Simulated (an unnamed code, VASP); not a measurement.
**Na2S: VASP beside the unnamed code**

```
CELL_PARAMETERS angstrom
4.43869 0.00000 0.00000
-2.21934 3.84402 0.00000
0.00000 0.00000 5.78415
ATOMIC_POSITIONS crystal
Na 0.00000 0.00000 0.00000
Na 0.00000 0.00000 0.50000
Na 0.33333 0.66667 0.75000
Na 0.66667 0.33333 0.25000
S 0.33333 0.66667 0.25000
S 0.66667 0.33333 0.75000
```

Alike in both runs: task single point; functional B3LYP; k mesh 4 × 4 × 2; occupations gaussian, width 0.05 eV; no spin polarisation.

|  | VASP | unnamed code |
| --- | --- | --- |
| version | VASP 6.6.1 | unnamed code |
| potentials or method | VASP PAW PBE potentials, release 64 (Na_pv, S), cutoff 400 eV | scalar-relativistic, plane waves, PAW |
| valence electrons in the cell | 40 | 48 |

```csv
,VASP,unnamed code,unnamed code less VASP
gap on the k mesh at the Fermi level (eV),3.97,3.94,-0.029
least direct gap on the mesh (eV),3.97,3.94,-0.029
pressure (GPa),10.5,10.6,+0.17
"traceless stress, the component that is largest in VASP (GPa)",0.40,0.45,+0.052
```

VASP's potentials were made for PBE, not for B3LYP. VASP's potentials hold 40 valence electrons a cell and the unnamed code's 48, so a difference there can come from the potentials and not from the codes. The unnamed code's warnings: stress exchange threshold loose, stress scf threshold loose.

The k mesh is coarse, so the values compare programs but aren't converged.

Time and hardware:

|  | VASP | unnamed code |
| --- | --- | --- |
| wall time | not given | 9.2 s |
| run on | 1 core | 4 threads |
| processor | Intel Xeon 6975P-C (Granite Rapids) | Arm Neoverse V1 |
| launch command | `mpirun -np 1 vasp_std > vasp.out` | `dft run input.yaml --threads 4 --pin off --max-ram 8192MiB --backend cpu --events-out ev --progress --plain --runs-dir out` |

Each time is that of a single run on a shared host, so it is rough. A time includes anything else that the run computed. The unnamed code was a development build. These times show the scale of the cost.
